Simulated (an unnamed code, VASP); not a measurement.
One calculation of Tl, two programs

```
Tl
1.0
     6.92000    0.00000    0.00000
    -5.19000    8.98934    0.00000
     0.00000    0.00000    5.53254
Tl
13
Direct
  0.96593 0.02492 0.00030
  0.11941 0.20647 0.52274
  0.97371 0.32949 0.04936
  0.15988 0.56011 0.60129
  0.99135 0.63987 0.15264
  0.28701 0.98644 0.33576
  0.48918 0.97490 0.87810
  0.69598 0.26043 0.53851
  0.47984 0.31607 0.01536
  0.56445 0.51169 0.49799
  0.49599 0.65032 0.01702
  0.64541 0.87375 0.44276
  0.97329 0.78314 0.70107
```

Alike in both runs: functional LDA; k mesh 3 × 2 × 3; occupations fermi-dirac, width 0.15 eV; no spin polarisation.

The unnamed code relaxed the structure, and its values are those at the end. VASP's run is a single point on that final structure, the one shown.

|  | VASP | unnamed code |
| --- | --- | --- |
| version | VASP 6.6.1 | unnamed code |
| potentials or method | VASP PAW LDA potentials, release 64 (Tl_d), cutoff 520 eV | scalar-relativistic, plane waves, PAW |
| valence electrons in the cell | 169 | 169 |

```csv
,VASP,unnamed code,unnamed code less VASP
rms of the force components (eV/Å),0.008,0.008,-0.0004
```

LDA's correlation is that of Perdew and Zunger in VASP and of Perdew and Wang (1992) in the unnamed code.

The k mesh is coarse, so the values compare programs but aren't converged. Neither program's run includes spin-orbit coupling.

Cost of the runs:

|  | unnamed code | VASP |
| --- | --- | --- |
| wall time | 132 s | not given |
| run on | 4 threads | 1 core |
| processor | Arm Neoverse V2 | Intel Xeon Platinum 8375C (Ice Lake) |
| launch command | `dft run input.yaml --threads 4 --pin off --max-ram 10240MiB --backend cpu --events-out ev --progress --plain --runs-dir out` | `mpirun -np 1 vasp_std > vasp.out` |

Each time is that of a single run on a shared host, so it is rough. The unnamed code's time covers its whole relaxation, of 17 steps. The unnamed code was a development build. These times show the scale of the cost.
